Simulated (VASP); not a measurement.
**BeCd4Te: relaxation of cell and atoms with PBE**

Crystal: BeCd4Te.

```
Be Cd Te
1.0
     6.05000    0.00000    0.00000
    -3.02500    5.23945    0.00000
     0.00000    0.00000    8.30000
Be Cd Te
2 8 2
Direct
  0.33333 0.66667 0.50000
  0.66667 0.33333 0.50000
  0.50000 0.50000 0.29000
  0.50000 0.50000 0.71000
  0.50000 0.00000 0.71000
  0.50000 0.00000 0.29000
  0.00000 0.50000 0.29000
  0.00000 0.50000 0.71000
  0.33333 0.66667 0.00000
  0.66667 0.33333 0.00000
  0.00000 0.00000 0.50000
  0.00000 0.00000 0.00000
```

```json
{
 "Program": "VASP 6.6.1",
 "Task": "relaxation of cell and atoms",
 "Functional": "PBE",
 "Potentials or basis": "VASP PAW PBE potentials, release 64 (Be, Cd, Te)",
 "Cutoff": "600 eV",
 "k mesh": "3 × 3 × 2",
 "Occupations": "gaussian, width 0.2 eV",
 "Spin": "no spin polarisation",
 "Dipole correction": "no",
 "Further INCAR settings": "ALGO = Normal; EDIFF = 1e-07; IBRION = 2; EDIFFG = -0.08; NSW = 36; ISIF = 3"
}
```

```
Relaxed volume                        : 23.41 Å³/atom
Relaxed cell                          : a = 6.118 Å, b = 6.118 Å, c = 8.664 Å, α = 90.00°, β = 90.00°, γ = 120.00°
Space group after relaxing (to 0.1 Å) : P6/mmm (No. 191)
Energy gained by relaxing             : 20.7 meV/atom
Ionic steps                           : 4
Pressure after relaxing               : -0.2 GPa
Largest force after relaxing          : 0.065 eV/Å
Band gap on the k mesh                : zero (bands 56 and 57 overlap by 0.45 eV)
```

Forces in eV/Å, atoms in the order of the input:
```
Be   0.000  0.000  0.000
Be   0.000  0.000  0.000
Cd   0.000  0.000 -0.065
Cd   0.000  0.000  0.065
Cd   0.000  0.000  0.065
Cd   0.000  0.000 -0.065
Cd   0.000  0.000 -0.065
Cd   0.000  0.000  0.065
Cd   0.000  0.000  0.000
Cd   0.000  0.000  0.000
Te   0.000  0.000  0.000
Te   0.000  0.000  0.000
```

Stress tensor (GPa, compression positive):
```
-0.36  0.00  0.00
 0.00 -0.36  0.00
 0.00  0.00  0.19
```

The path:
| step | energy change (eV) | largest force (eV/Å) | pressure (GPa) | volume (Å³) |
| --- | --- | --- | --- | --- |
| 1 | 0.0000 | 0.2742 | 3.37 | 263.10 |
| 2 | -0.2334 | 0.0984 | -0.16 | 281.00 |
| 3 | -0.2340 | 0.0886 | -0.32 | 282.08 |
| 4 | -0.2478 | 0.0645 | -0.17 | 280.88 |

Final structure:
```xyz
12
Lattice="6.1184 0.0000 0.0000 -3.0592 5.2987 0.0000 0.0000 0.0000 8.6639" Properties=species:S:1:pos:R:3 pbc="T T T"
Be    0.0000    3.5324    4.3320
Be    3.0592    1.7662    4.3320
Cd    1.5296    2.6493    2.4931
Cd    1.5296    2.6493    6.1709
Cd    3.0592    0.0000    6.1709
Cd    3.0592    0.0000    2.4931
Cd   -1.5296    2.6493    2.4931
Cd   -1.5296    2.6493    6.1709
Cd    0.0000    3.5324    0.0000
Cd    3.0592    1.7662    0.0000
Te    0.0000    0.0000    4.3320
Te    0.0000    0.0000    0.0000
```

Levels at points of the mesh, in eV from the Fermi level:
```
           k point  band 53  band 54  band 55  band 56  band 57  band 58  band 59  band 60
(0.00, 0.00, 0.00)    -1.69    -1.38    -1.16    -0.32    -0.32     0.28     0.49     0.49
(0.00, 0.00, 0.50)    -2.12    -2.12    -1.06    -1.06    -0.42    -0.19     1.17     1.84
```

It took 12 min on 1 thread of Oxide Virtual Turin-like Processor, with other jobs on the host, peak memory 0.46 GiB.

Caveat: the k points lie up to 0.40 Å⁻¹ apart in the final cell; semilocal functionals underestimate gaps, and a narrow one can read as zero; spin-orbit coupling is left out, which moves the levels of the heavy elements; the relaxation stopped at a loose force limit of 0.08 eV/Å, so its end isn't a converged minimum.
